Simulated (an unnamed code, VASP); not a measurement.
BaY in VASP and in the unnamed code

```xyz
2
Lattice="4.4214 0.0000 0.0000 0.0000 4.4214 0.0000 0.0000 0.0000 4.4214" Properties=species:S:1:pos:R:3 pbc="T T T"
Ba    0.0000    0.0000    0.0000
Y     2.2107    2.2107    2.2107
```

Alike in both runs: functional PBE; k mesh 4 × 4 × 4; occupations gaussian, width 0.1 eV; no spin polarisation.

The unnamed code relaxed the structure, and its values are those at the end. VASP's run is a single point on that final structure, the one shown.

|  | VASP | unnamed code |
| --- | --- | --- |
| version | VASP 6.6.1 | unnamed code |
| potentials or method | VASP PAW PBE potentials, release 64 (Ba_sv, Y_sv) | scalar-relativistic, plane waves, PAW |
| plane-wave cutoff (eV) | 520 | 420 |
| valence electrons in the cell | 21 | 21 |

|  | VASP | unnamed code | unnamed code less VASP |
| --- | --- | --- | --- |
| gap on the k mesh at the Fermi level (eV) | none | none | - |
| pressure (GPa) | 0.5 | 0.4 | -0.14 |

A gap of «none» marks a metal or a gap that the smearing closes. The functional is the same, so the differences come from potentials, cutoffs and numerics.

Neither program's run includes spin-orbit coupling.

Run times:

- unnamed code: 4.4 s of wall time on 1 thread of an Arm Neoverse V1, started by `dft run input.yaml --threads 1 --pin off --max-ram 2560MiB --backend cpu --events-out ev --progress --plain --runs-dir out`.

Each run was timed once on a host shared with other jobs, which can slow it. The unnamed code's time covers its whole relaxation, of 4 steps. The unnamed code was a development build.
